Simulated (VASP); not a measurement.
# LaZn (Pm-3m) in VASP: single point with LDA

Aim: the single point of LaZn with LDA.

All numbers are computed with VASP 6.6.1; they aren't measurements. Logs are shortened: lines on timing, memory, paths and dates and some standing lists are left out, and cuts for length are marked.

## (1) The cell of the first run

Symmetry: Pm-3m, No. 221, cubic system. Conventional cell: a = 3.750 Å, b = 3.750 Å, c = 3.750 Å, α = 90.00°, β = 90.00°, γ = 90.00°. Within 4.3 Å of La (site symmetry m-3m) lie 8 Zn at 3.25 Å and 6 La at 3.75 Å. Zn (site symmetry m-3m) has 8 La at 3.25 Å and 6 Zn at 3.75 Å within 4.3 Å.

## (2) Single point, LDA

INCAR

```
PREC = Accurate ; ENCUT = 500
EDIFF = 1E-6 ; ISMEAR = -1
SIGMA = 0.0272 ; LREAL = F
LASPH = T ; NELM = 200
ALGO = Normal ; ISIF = 2
LWAVE = F ; LCHARG = F
NBANDS = 18 ; GGA_COMPAT = F
LMAXMIX = 6
```

KPOINTS

```
regular mesh
0
Gamma
  8 8 8
```

POSCAR

```
LaZn
1.0
    3.7500000000      0.0000000000      0.0000000000
    0.0000000000      3.7500000000      0.0000000000
    0.0000000000      0.0000000000      3.7500000000
La Zn
1 1
Direct
    0.5000000000      0.5000000000      0.5000000000
    0.0000000000      0.0000000000      0.0000000000
```

Potentials or basis: VASP PAW LDA potentials, release 64 (La, Zn).

The run is started by

```
cat potpaw_LDA.64/La/POTCAR potpaw_LDA.64/Zn/POTCAR > POTCAR
mpirun -np 1 vasp_std > vasp.out
```

OUTCAR:

```text
PREC = Accurate
   ENCUT = 500
   EDIFF = 1E-6
   ISMEAR = -1
   LREAL = F
   LASPH = T
   NELM = 200
   ISIF = 2

 ion  position               nearest neighbor table
   1  0.500  0.500  0.500-   2 3.25   2 3.25   2 3.25   2 3.25   2 3.25   2 3.25   2 3.25   2 3.25

   2  0.000  0.000  0.000-   1 3.25   1 3.25   1 3.25   1 3.25   1 3.25   1 3.25   1 3.25   1 3.25

  LATTYP: Found a simple cubic cell.
 ALAT       =     3.7500000000

  Lattice vectors:

 A1 = (   3.7500000000,   0.0000000000,   0.0000000000)
 A2 = (   0.0000000000,   3.7500000000,   0.0000000000)
 A3 = (   0.0000000000,   0.0000000000,   3.7500000000)

Analysis of symmetry for initial positions (statically):
=====================================================================
 Subroutine PRICEL returns:
 Original cell was already a primitive cell.

 Routine SETGRP: Setting up the symmetry group for a
 simple cubic supercell.

 Subroutine GETGRP returns: Found 48 space group operations
 (whereof 48 operations were pure point group operations)
 out of a pool of 48 trial point group operations.

The static configuration has the point symmetry O_h .

Analysis of symmetry for dynamics (positions and initial velocities):
=====================================================================
 Subroutine PRICEL returns:
 Original cell was already a primitive cell.

 Routine SETGRP: Setting up the symmetry group for a
 simple cubic supercell.

 Subroutine GETGRP returns: Found 48 space group operations
 (whereof 48 operations were pure point group operations)
 out of a pool of 48 trial point group operations.

The dynamic configuration has the point symmetry O_h .

 Subroutine INISYM returns: Found 48 space group operations
 (whereof 48 operations are pure point group operations),
 and found     1 'primitive' translations

----------------------------------------------------------------------------------------

                                     Primitive cell

  volume of cell :      52.7344

  direct lattice vectors                    reciprocal lattice vectors
     3.750000000  0.000000000  0.000000000     0.266666667  0.000000000  0.000000000
     0.000000000  3.750000000  0.000000000     0.000000000  0.266666667  0.000000000
     0.000000000  0.000000000  3.750000000     0.000000000  0.000000000  0.266666667

  length of vectors
     3.750000000  3.750000000  3.750000000     0.266666667  0.266666667  0.266666667

  position of ions in fractional coordinates (direct lattice)
     0.500000000  0.500000000  0.500000000
     0.000000000  0.000000000  0.000000000

  ion indices of the primitive-cell ions
   primitive index   ion index
                 1           1
                 2           2

----------------------------------------------------------------------------------------

 KPOINTS: regular mesh

Automatic generation of k-mesh.
 Grid dimensions read from file:
 generate k-points for:    8    8    8

 Generating k-lattice:

  Cartesian coordinates                     Fractional coordinates (reciprocal lattice)
     0.033333333  0.000000000  0.000000000     0.125000000  0.000000000  0.000000000
     0.000000000  0.033333333  0.000000000     0.000000000  0.125000000  0.000000000
     0.000000000  0.000000000  0.033333333     0.000000000  0.000000000  0.125000000

  Length of vectors
     0.033333333  0.033333333  0.033333333

  Shift w.r.t. Gamma in fractional coordinates (k-lattice)
     0.000000000  0.000000000  0.000000000

 Subroutine IBZKPT returns following result:
 ===========================================

 Found     35 irreducible k-points:

 Following reciprocal coordinates:
            Coordinates               Weight
  0.000000  0.000000  0.000000      1.000000
  0.125000  0.000000  0.000000      6.000000
  0.250000  0.000000  0.000000      6.000000
  0.375000  0.000000  0.000000      6.000000
  0.500000  0.000000  0.000000      3.000000
  0.125000  0.125000  0.000000     12.000000
[... 16 lines left out ...]
  0.375000  0.375000  0.125000     24.000000
  0.500000  0.375000  0.125000     24.000000
 [... further k-points ...]
   k-points           NKPTS =     35   k-points in BZ     NKDIM =     35   number of bands    NBANDS=     18
   number of dos      NEDOS =    301   number of ions     NIONS =      2
   total plane-waves  NPLWV =  21952
   dimension x,y,z NGX =    28 NGY =   28 NGZ =   28
   dimension x,y,z NGXF=    56 NGYF=   56 NGZF=   56
   ions per type =               1   1
   NGX,Y,Z   is equivalent  to a cutoff of  12.41, 12.41, 12.41 a.u.
   NGXF,Y,Z  is equivalent  to a cutoff of  24.83, 24.83, 24.83 a.u.
 SYSTEM =  unknown system
   PREC   = accura    normal or accurate (medium, high low for compatibility)
   ISTART =      0    job   : 0-new  1-cont  2-samecut
   ICHARG =      2    charge: 1-file 2-atom 10-const
   ISPIN  =      1    spin polarized calculation?
   LNONCOLLINEAR =      F non collinear calculations
   LSORBIT =      F    spin-orbit coupling
   LASPH  =      T    aspherical Exc in radial PAW
   ENCUT  =  500.0 eV  36.75 Ry    6.06 a.u.   6.84  6.84  6.84*2*pi/ulx,y,z
   NELM   =    200;   NELMIN=  2; NELMDL= -5     # of ELM steps
   EDIFF  = 0.1E-05   stopping-criterion for ELM
   LREAL  =      F    real-space projection
   EDIFFG = 0.1E-04   stopping-criterion for IOM
   NSW    =      0    number of steps for IOM
   IBRION =     -1    ionic relax: 0-MD 1-quasi-New 2-CG
   NFREE  =      0    steps in history (QN), initial steepest desc. (CG)
   ISIF   =      2    stress and relaxation
   ISYM   =      2    0-nonsym 1-usesym 2-fastsym
   POTIM  = 0.5000    time-step for ionic-motion
   TEBEG  =    0.0;   TEEND  =   0.0 temperature during run
   PSTRESS=    0.0 pullay stress
   NELECT =      23.0000    total number of electrons
   NUPDOWN=      -1.0000    fix difference up-down
   EMIN   =  10.00;   EMAX   =-10.00  energy-range for DOS
   EFERMI =   0.00;   METHOD = LEGACY
   ISMEAR =    -1;   SIGMA  =   0.03  broadening in eV -4-tet -1-fermi 0-gaus
   EFERMI_NEDOS =   21; number of points for ismear=-14 and -15
   IALGO  =     38    algorithm
   IMIX   =      4    mixing-type and parameters
     AMIX     =   0.40;   BMIX     =  1.00
     AMIX_MAG =   1.60;   BMIX_MAG =  1.00
  volume/ion in A,a.u.               =      26.37       177.93
  Fermi-wavevector in a.u.,A,eV,Ry     =   1.241517  2.346128 20.971553  1.541366
  Thomas-Fermi vector in A             =   2.375912
   LORBIT       =      0    0 simple, 1 ext, 2 COOP (PROOUT), +10 PAW based schemes
   GGA     = CA    functional components
   LHFCALC =     F    Hartree Fock is set to
   AEXX    =    0.0000 exact exchange contribution
   IVDW    =     0    specifies the selected vdW correction
   LEPSILON=     F    determine dielectric tensor
   LRPA    =     F    only Hartree local field effects (RPA)
 non-spin polarized calculation
  energy-cutoff  :      500.00
  volume of cell :       52.73
 maximum number of plane-waves:      1357
 NGX is ok and might be reduce to    28

 number of electron      23.0000032 magnetization

 Free energy of the ion-electron system (eV)
  ---------------------------------------------------
  ext. energy  EPLUGINS =         0.00000000
  ---------------------------------------------------
  free energy    TOTEN  =        -7.92376069 eV

  energy without entropy =       -7.91478654  energy(sigma->0) =       -7.91927362

 E-fermi :   6.0268     XC(G=0): -10.3741

 val. band max:        6.0250858923   @ k =   0.2500   0.1250   0.0000
 cond. band min:       6.0360776848   @ k =   0.3750   0.0000   0.0000
 fundamental gap:      0.0109917925
 Fermi energy:         6.0267594899

 k-point     1 :       0.0000    0.0000    0.0000
  band No.  band energies     occupation
      1     -26.6637      2.00000
      2     -10.0531      2.00000
      3     -10.0531      2.00000
      4     -10.0531      2.00000
      5      -1.0859      2.00000
      6      -1.0859      2.00000
[... 10 lines left out ...]
     17       7.7593      0.00000
     18       7.7593      0.00000

 k-point     2 :       0.1250    0.0000    0.0000
  band No.  band energies     occupation
      1     -26.6536      2.00000
      2     -10.1886      2.00000
      3     -10.0421      2.00000
      4     -10.0421      2.00000
      5      -1.0792      2.00000
      6      -1.0588      2.00000
[... 10 lines left out ...]
     17       7.7693      0.00000
     18       7.7697      0.00000

 k-point     3 :       0.2500    0.0000    0.0000
  band No.  band energies     occupation
      1     -26.6292      2.00000
      2     -10.4972      2.00000
      3     -10.0153      2.00000
      4     -10.0153      2.00000
      5      -1.0632      2.00000
      6      -0.9959      2.00000
[... 10 lines left out ...]
     17       7.7953      0.00000
     18       7.8694      0.00000

 k-point     4 :       0.3750    0.0000    0.0000
  band No.  band energies     occupation
      1     -26.6045      2.00000
      2     -10.7836      2.00000
      3      -9.9883      2.00000
      4      -9.9883      2.00000
      5      -1.0471      2.00000
      6      -0.9512      2.00000
[... 375 lines left out ...]
      4     -10.0530      2.00000
      5      -1.0288      2.00000
      6      -1.0012      2.00000
[... 10 lines left out ...]
     17       7.9397      0.00000
     18       7.9798      0.00000

 k-point    23 :       0.3750    0.3750    0.1250
  band No.  band energies     occupation
      1     -26.5385      2.00000
      2     -10.6504      2.00000
      3     -10.6288      2.00000
      4     -10.0347      2.00000
      5      -1.0381      2.00000
      6      -1.0045      2.00000
[... 10 lines left out ...]
     17       7.9707      0.00000
     18       8.0253      0.00000

 k-point    24 :       0.5000    0.3750    0.1250
  band No.  band energies     occupation
      1     -26.5287      2.00000
      2     -10.7439      2.00000
      3     -10.6179      2.00000
      4     -10.0216      2.00000
      5      -1.0468      2.00000
      6      -1.0107      2.00000
[... 10 lines left out ...]
     17       8.0027      0.00000
     18       8.1006      0.00000

 [... further k-points ...]

------------------------ aborting loop because EDIFF is reached ----------------------------------------

  FORCE on cell =-STRESS in cart. coord.  units (eV):
  Direction    XX          YY          ZZ          XY          YZ          ZX
  --------------------------------------------------------------------------------------
  -------------------------------------------------------------------------------------
  Total       -1.3264563     -1.3264563     -1.3264563     -0.0000000     -0.0000000     -0.0000000
  in kB      -40.3004357    -40.3004357    -40.3004357     -0.0000000     -0.0000000     -0.0000000
  external PRESSURE =     -40.3004357 kB  Pullay stress =       0.0000000 kB

 VOLUME and BASIS-vectors are now :
 -----------------------------------------------------------------------------
  energy-cutoff  :      500.00
  volume of cell :       52.73
      direct lattice vectors                 reciprocal lattice vectors
     3.750000000  0.000000000  0.000000000     0.266666667  0.000000000  0.000000000
     0.000000000  3.750000000  0.000000000     0.000000000  0.266666667  0.000000000
     0.000000000  0.000000000  3.750000000     0.000000000  0.000000000  0.266666667

 POSITION                                       TOTAL-FORCE (eV/Angst)
 -----------------------------------------------------------------------------------
      1.87500      1.87500      1.87500         0.000000      0.000000      0.000000
      0.00000      0.00000      0.00000         0.000000      0.000000      0.000000
 -----------------------------------------------------------------------------------
    total drift:                               -0.000000      0.000000      0.000000

  FREE ENERGIE OF THE ION-ELECTRON SYSTEM (eV)
  ---------------------------------------------------
  free  energy   TOTEN  =        -7.9237606927 eV

  energy  without entropy=       -7.9147865379  energy(sigma->0) =       -7.91927362
```

It took 16 s on 1 thread of Intel Xeon 8481C, shared host; peak memory 0.17 GiB.

What came out:

```yaml
Free_energy: -7.9238 eV
Pressure: -4.0 GPa
Band_gap_on_the_k_mesh: zero (an odd number of electrons rules out a gap without spin polarisation)
```

Levels at points of the mesh, in eV from the Fermi level:
```csv
k point,band 10,band 11,band 12,band 13,band 14,band 15
"(0.00, 0.00, 0.00)",-6.04,-0.39,-0.39,1.60,1.60,1.60
"(0.50, 0.00, 0.00)",-3.32,-2.53,0.10,1.16,1.16,1.46
"(0.50, 0.50, 0.00)",-4.24,0.34,0.49,0.49,1.57,1.71
"(0.50, 0.50, 0.50)",-2.07,-2.07,-2.07,-1.68,1.75,1.75
```

Caveat: the cell stands under tension; spin-orbit coupling is left out, which moves the levels of the heavy elements.
